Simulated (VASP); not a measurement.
# MoSe (Fm-3m) in VASP: single point with r2SCAN

Aim: the single point of MoSe with r2SCAN.

Everything below comes from runs of VASP 6.6.1. Logs are shortened: lines on timing, memory, paths and dates and some standing lists are left out, and cuts for length are marked.

### Step 1. The cell of the first run

Symmetry: Fm-3m, No. 225, cubic system. The conventional cell has a = 5.375 Å, b = 5.375 Å, c = 5.375 Å, α = 90.00°, β = 90.00°, γ = 90.00°. Within 3.5 Å of Se (site symmetry m-3m) lie 6 Mo at 2.69 Å. Within 3.5 Å of Mo (site symmetry m-3m) lie 6 Se at 2.69 Å.

### Step 2. Single point, r2SCAN

The input, POSCAR:

```
MoSe
1.0
    0.0000000000      2.6872920000      2.6872920000
    2.6872920000      0.0000000000      2.6872920000
    2.6872920000      2.6872920000      0.0000000000
Se Mo
1 1
Direct
    0.5000000000      0.5000000000      0.5000000000
    0.0000000000      0.0000000000      0.0000000000
```

The input, INCAR.step1:

```
SYSTEM = MoSe
PREC = Accurate ; ENCUT = 550
ISMEAR = -1 ; SIGMA = 0.0121
LREAL = .False. ; LASPH = .True.
NELM = 120 ; NBANDS = 17
GGA = PE ; ALGO = Normal
EDIFF = 1E-5 ; LWAVE = .True.
LCHARG = .False. ; GGA_COMPAT = .False.
```

The input, INCAR.step2:

```
SYSTEM = MoSe
PREC = Accurate ; ENCUT = 550
EDIFF = 1E-6 ; ISMEAR = -1
SIGMA = 0.0121 ; LREAL = .False.
LASPH = .True. ; NELM = 120
ALGO = Normal ; ISIF = 2
LWAVE = .False. ; LCHARG = .True.
METAGGA = R2SCAN ; LMIXTAU = .True.
LELF = .True. ; LVHAR = .True.
NBANDS = 17 ; ISTART = 1
GGA_COMPAT = .False.
```

The input, KPOINTS:

```
Automatic mesh
0
Gamma
  11 11 11
  0 0 0
```

Potentials or basis: VASP PAW PBE potentials, release 64 (Se, Mo_sv).

Command:

```bash
$ cat potpaw_PBE.64/Se/POTCAR potpaw_PBE.64/Mo_sv/POTCAR > POTCAR
$ cp INCAR.step1 INCAR
$ mpirun -np 1 vasp_std > vasp.out
$ cp INCAR.step2 INCAR
$ mpirun -np 1 vasp_std > vasp.out
```

OUTCAR:

```text
SYSTEM = MoSe
   PREC = Accurate
   ENCUT = 550
   EDIFF = 1E-6
   ISMEAR = -1
   LREAL = .False.
   LASPH = .True.
   NELM = 120
   ISIF = 2
   METAGGA = R2SCAN
   ISTART = 1

 ion  position               nearest neighbor table
   1  0.500  0.500  0.500-   2 2.69   2 2.69   2 2.69   2 2.69   2 2.69   2 2.69
   2  0.000  0.000  0.000-   1 2.69   1 2.69   1 2.69   1 2.69   1 2.69   1 2.69

  LATTYP: Found a face centered cubic cell.
 ALAT       =     5.3745840000

  Lattice vectors:

 A1 = (   0.0000000000,   2.6872920000,   2.6872920000)
 A2 = (   2.6872920000,   0.0000000000,   2.6872920000)
 A3 = (   2.6872920000,   2.6872920000,   0.0000000000)

Analysis of symmetry for initial positions (statically):
=====================================================================
 Subroutine PRICEL returns:
 Original cell was already a primitive cell.

 Routine SETGRP: Setting up the symmetry group for a
 face centered cubic supercell.

 Subroutine GETGRP returns: Found 48 space group operations
 (whereof 48 operations were pure point group operations)
 out of a pool of 48 trial point group operations.

The static configuration has the point symmetry O_h .

Analysis of symmetry for dynamics (positions and initial velocities):
=====================================================================
 Subroutine PRICEL returns:
 Original cell was already a primitive cell.

 Routine SETGRP: Setting up the symmetry group for a
 face centered cubic supercell.

 Subroutine GETGRP returns: Found 48 space group operations
 (whereof 48 operations were pure point group operations)
 out of a pool of 48 trial point group operations.

The dynamic configuration has the point symmetry O_h .

 Subroutine INISYM returns: Found 48 space group operations
 (whereof 48 operations are pure point group operations),
 and found     1 'primitive' translations

----------------------------------------------------------------------------------------

                                     Primitive cell

  volume of cell :      38.8128

  direct lattice vectors                    reciprocal lattice vectors
     0.000000000  2.687292000  2.687292000    -0.186060912  0.186060912  0.186060912
     2.687292000  0.000000000  2.687292000     0.186060912 -0.186060912  0.186060912
     2.687292000  2.687292000  0.000000000     0.186060912  0.186060912 -0.186060912

  length of vectors
     3.800404792  3.800404792  3.800404792     0.322266953  0.322266953  0.322266953

  position of ions in fractional coordinates (direct lattice)
     0.500000000  0.500000000  0.500000000
     0.000000000  0.000000000  0.000000000

  ion indices of the primitive-cell ions
   primitive index   ion index
                 1           1
                 2           2

----------------------------------------------------------------------------------------

 KPOINTS: Automatic mesh

Automatic generation of k-mesh.
 Grid dimensions read from file:
 generate k-points for:   11   11   11

 Generating k-lattice:

  Cartesian coordinates                     Fractional coordinates (reciprocal lattice)
    -0.016914628  0.016914628  0.016914628     0.090909091  0.000000000  0.000000000
     0.016914628 -0.016914628  0.016914628     0.000000000  0.090909091  0.000000000
     0.016914628  0.016914628 -0.016914628     0.000000000  0.000000000  0.090909091

  Length of vectors
     0.029296996  0.029296996  0.029296996

  Shift w.r.t. Gamma in fractional coordinates (k-lattice)
     0.000000000  0.000000000  0.000000000

 Subroutine IBZKPT returns following result:
 ===========================================

 Found     56 irreducible k-points:

 Following reciprocal coordinates:
            Coordinates               Weight
  0.000000  0.000000  0.000000      1.000000
  0.090909  0.000000  0.000000      8.000000
  0.181818  0.000000  0.000000      8.000000
  0.272727  0.000000  0.000000      8.000000
  0.363636  0.000000  0.000000      8.000000
  0.454545  0.000000  0.000000      8.000000
[... 16 lines left out ...]
 -0.272727  0.181818  0.000000     24.000000
 -0.181818  0.181818  0.000000     12.000000
 [... further k-points ...]
   k-points           NKPTS =     56   k-points in BZ     NKDIM =     56   number of bands    NBANDS=     17
   number of dos      NEDOS =    301   number of ions     NIONS =      2
   total plane-waves  NPLWV =  27000
   dimension x,y,z NGX =    30 NGY =   30 NGZ =   30
   dimension x,y,z NGXF=    60 NGYF=   60 NGZF=   60
   ions per type =               1   1
   NGX,Y,Z   is equivalent  to a cutoff of  13.12, 13.12, 13.12 a.u.
   NGXF,Y,Z  is equivalent  to a cutoff of  26.25, 26.25, 26.25 a.u.
 SYSTEM =  MoSe
   PREC   = accura    normal or accurate (medium, high low for compatibility)
   ISTART =      1    job   : 0-new  1-cont  2-samecut
   ICHARG =      0    charge: 1-file 2-atom 10-const
   ISPIN  =      1    spin polarized calculation?
   LNONCOLLINEAR =      F non collinear calculations
   LSORBIT =      F    spin-orbit coupling
   LASPH  =      T    aspherical Exc in radial PAW
   ENCUT  =  550.0 eV  40.42 Ry    6.36 a.u.   7.27  7.27  7.27*2*pi/ulx,y,z
   NELM   =    120;   NELMIN=  2; NELMDL=  0     # of ELM steps
   EDIFF  = 0.1E-05   stopping-criterion for ELM
   LREAL  =      F    real-space projection
[... 7 lines left out ...]
   TEBEG  =    0.0;   TEEND  =   0.0 temperature during run
   PSTRESS=    0.0 pullay stress
   NELECT =      20.0000    total number of electrons
   NUPDOWN=      -1.0000    fix difference up-down
   EMIN   =  10.00;   EMAX   =-10.00  energy-range for DOS
   EFERMI =   0.00;   METHOD = LEGACY
   ISMEAR =    -1;   SIGMA  =   0.01  broadening in eV -4-tet -1-fermi 0-gaus
   EFERMI_NEDOS =   21; number of points for ismear=-14 and -15
   IALGO  =     38    algorithm
   IMIX   =      4    mixing-type and parameters
     AMIX     =   0.40;   BMIX     =  1.00
     AMIX_MAG =   1.60;   BMIX_MAG =  1.00
  volume/ion in A,a.u.               =      19.41       130.96
  Fermi-wavevector in a.u.,A,eV,Ry     =   1.312482  2.480231 23.437513  1.722609
  Thomas-Fermi vector in A             =   2.442871
   LORBIT       =      0    0 simple, 1 ext, 2 COOP (PROOUT), +10 PAW based schemes
   METAGGA = R2SCAN    functional components
   LHFCALC =     F    Hartree Fock is set to
   AEXX    =    0.0000 exact exchange contribution
   IVDW    =     0    specifies the selected vdW correction
   LEPSILON=     F    determine dielectric tensor
   LRPA    =     F    only Hartree local field effects (RPA)
 non-spin polarized calculation
  energy-cutoff  :      550.00
  volume of cell :       38.81
 maximum number of plane-waves:      1159
 NGX is ok and might be reduce to    30

 number of electron      20.0000000 magnetization

 Free energy of the ion-electron system (eV)
  ---------------------------------------------------
  ext. energy  EPLUGINS =         0.00000000
  ---------------------------------------------------
  free energy    TOTEN  =       -39.13833675 eV

  energy without entropy =      -39.13629597  energy(sigma->0) =      -39.13731636

 E-fermi :   8.4604     XC(G=0): -11.9713

 val. band max:        8.4570967371   @ k =   0.3636   0.0909   0.0000
 cond. band min:       8.4684828825   @ k =  -0.3636   0.3636   0.0909
 fundamental gap:      0.0113861454
 Fermi energy:         8.4604337360

 k-point     1 :       0.0000    0.0000    0.0000
  band No.  band energies     occupation
      1     -54.7770      2.00000
      2     -28.1541      2.00000
      3     -28.1541      2.00000
      4     -28.1541      2.00000
      5      -7.6333      2.00000
      6       5.9932      2.00000
[... 9 lines left out ...]
     16      20.2369      0.00000
     17      20.2369      0.00000

 k-point     2 :       0.0909    0.0000    0.0000
  band No.  band energies     occupation
      1     -54.7766      2.00000
      2     -28.1609      2.00000
      3     -28.1547      2.00000
      4     -28.1547      2.00000
      5      -7.5454      2.00000
      6       5.1261      2.00000
[... 9 lines left out ...]
     16      19.8425      0.00000
     17      19.9128      0.00000

 k-point     3 :       0.1818    0.0000    0.0000
  band No.  band energies     occupation
      1     -54.7755      2.00000
      2     -28.1791      2.00000
      3     -28.1563      2.00000
      4     -28.1563      2.00000
      5      -7.2973      2.00000
      6       3.7842      2.00000
[... 9 lines left out ...]
     16      18.8567      0.00000
     17      18.8567      0.00000

 k-point     4 :       0.2727    0.0000    0.0000
  band No.  band energies     occupation
      1     -54.7741      2.00000
      2     -28.2028      2.00000
      3     -28.1584      2.00000
      4     -28.1584      2.00000
      5      -6.9388      2.00000
      6       2.5001      2.00000
[... 9 lines left out ...]
     16      17.4290      0.00000
     17      17.4291      0.00000

 k-point     5 :       0.3636    0.0000    0.0000
  band No.  band energies     occupation
      1     -54.7727      2.00000
      2     -28.2244      2.00000
      3     -28.1603      2.00000
      4     -28.1603      2.00000
      5      -6.5640      2.00000
      6       1.4819      2.00000
[... 9 lines left out ...]
     16      16.0833      0.00000
     17      18.2063      0.00000

 k-point     6 :       0.4545    0.0000    0.0000
  band No.  band energies     occupation
      1     -54.7719      2.00000
      2     -28.2373      2.00000
      3     -28.1614      2.00000
      4     -28.1614      2.00000
      5      -6.3125      2.00000
      6       0.9043      2.00000
[... 9 lines left out ...]
     16      15.1307      0.00000
     17      19.6364      0.00000
[... 281 lines left out ...]
 k-point    21 :      -0.4545    0.1818    0.0000
  band No.  band energies     occupation
      1     -54.7712      2.00000
      2     -28.2291      2.00000
      3     -28.1775      2.00000
      4     -28.1668      2.00000
      5      -6.3211      2.00000
      6       1.3235      2.00000
[... 9 lines left out ...]
     16      16.8697      0.00000
     17      17.9774      0.00000

 k-point    22 :      -0.3636    0.1818    0.0000
  band No.  band energies     occupation
      1     -54.7714      2.00000
      2     -28.2252      2.00000
      3     -28.1798      2.00000
      4     -28.1635      2.00000
      5      -6.3675      2.00000
      6       1.3778      2.00000
[... 9 lines left out ...]
     16      16.5310      0.00000
     17      17.9276      0.00000

 k-point    23 :      -0.2727    0.1818    0.0000
  band No.  band energies     occupation
      1     -54.7723      2.00000
      2     -28.2137      2.00000
      3     -28.1783      2.00000
      4     -28.1598      2.00000
      5      -6.5791      2.00000
      6       1.7546      2.00000
[... 9 lines left out ...]
     16      16.6667      0.00000
     17      17.5688      0.00000

 k-point    24 :      -0.1818    0.1818    0.0000
  band No.  band energies     occupation
      1     -54.7736      2.00000
      2     -28.1997      2.00000
      3     -28.1721      2.00000
      4     -28.1568      2.00000
      5      -6.8659      2.00000
      6       2.3702      2.00000
[... 9 lines left out ...]
     16      17.1482      0.00000
     17      17.6371      0.00000

 [... further k-points ...]

------------------------ aborting loop because EDIFF is reached ----------------------------------------

  FORCE on cell =-STRESS in cart. coord.  units (eV):
  Direction    XX          YY          ZZ          XY          YZ          ZX
  --------------------------------------------------------------------------------------
  -------------------------------------------------------------------------------------
  Total       -2.7151858     -2.7151858     -2.7151858      0.0000000      0.0000000      0.0000000
  in kB     -112.0819199   -112.0819199   -112.0819199      0.0000000      0.0000000      0.0000000
  external PRESSURE =    -112.0819199 kB  Pullay stress =       0.0000000 kB

 VOLUME and BASIS-vectors are now :
 -----------------------------------------------------------------------------
  energy-cutoff  :      550.00
  volume of cell :       38.81
      direct lattice vectors                 reciprocal lattice vectors
     0.000000000  2.687292000  2.687292000    -0.186060912  0.186060912  0.186060912
     2.687292000  0.000000000  2.687292000     0.186060912 -0.186060912  0.186060912
     2.687292000  2.687292000  0.000000000     0.186060912  0.186060912 -0.186060912

 POSITION                                       TOTAL-FORCE (eV/Angst)
 -----------------------------------------------------------------------------------
      2.68729      2.68729      2.68729        -0.000000      0.000000     -0.000000
      0.00000      0.00000      0.00000         0.000000      0.000000      0.000000
 -----------------------------------------------------------------------------------
    total drift:                               -0.000000      0.000000      0.000000

  FREE ENERGIE OF THE ION-ELECTRON SYSTEM (eV)
  ---------------------------------------------------
  free  energy   TOTEN  =       -39.1383367529 eV

  energy  without entropy=      -39.1362959746  energy(sigma->0) =      -39.13731636
```

Wall time 4.3 min (1 thread of Intel Xeon 8481C, shared host); peak memory 0.19 GiB.

Results:

- Free energy: -39.1383 eV
- Pressure: -11.2 GPa
- Band gap on the k mesh: zero (bands 10 and 11 overlap by 1.97 eV)

Caveat: the cell stands under tension; the PAW data sets were made with another functional, which shifts forces and pressure a little.
